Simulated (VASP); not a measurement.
Write the native input for VASP 6.6.1 that does the following.

```yaml
Task: single point
Functional: PBE
Potentials_or_basis: VASP PAW PBE potentials, release 64 (Si, C)
Cutoff: 600 eV
k_mesh: 6 × 6 × 4
Occupations: gaussian, width 0.1 eV
Spin: no spin polarisation
Dipole_correction: no
Further_INCAR_settings: ALGO = Normal; EDIFF = 1e-06; NBANDS = 21
```

The structure of SiC5 lies in POSCAR:

```
SiC5
1.0
    2.7333897589      0.0000000000      0.0000000000
   -1.3666948795      2.3671849697      0.0000000000
    0.0000000000      0.0000000000      6.7789425045
Si C
1 5
Direct
    0.0000000000      0.0000000000      0.9937817878
    0.3333333333      0.6666666667      0.3506354207
    0.3333333333      0.6666666667      0.5769697150
    0.0000000000      0.0000000000      0.2756165938
    0.6666666667      0.3333333333      0.6533786834
    0.6666666667      0.3333333333      0.8796177993
```

These files were run (other wordings do the same):

INCAR

```
SYSTEM = SiC5
  PREC = Accurate
  ENCUT = 600
  EDIFF = 1E-6
  ISMEAR = 0
  SIGMA = 0.1
  LREAL = .False.
  LASPH = .True.
  NELM = 120
  ALGO = Normal
  ISIF = 2
  LWAVE = .False.
  LCHARG = .False.
  GGA = PE
  NBANDS = 21
  GGA_COMPAT = .False.
```

KPOINTS

```
Automatic mesh
0
Gamma
  6 6 4
  0 0 0
```

Potentials or basis: VASP PAW PBE potentials, release 64 (Si, C).

The run is started by

```bash
$ cat potpaw_PBE.64/Si/POTCAR potpaw_PBE.64/C/POTCAR > POTCAR
$ mpirun -np 1 vasp_std > vasp.out
```

Results of the run:

```json
{
 "Pressure": "-0.6 GPa",
 "Largest force": "0.043 eV/Å",
 "Band gap on the k mesh": "1.24 eV (least direct gap 3.34 eV)"
}
```

Caveat: the k points lie up to 0.44 Å⁻¹ apart.

It took 43 s on 1 thread of Intel Xeon 8481C, on a shared host, peak memory 0.18 GiB.
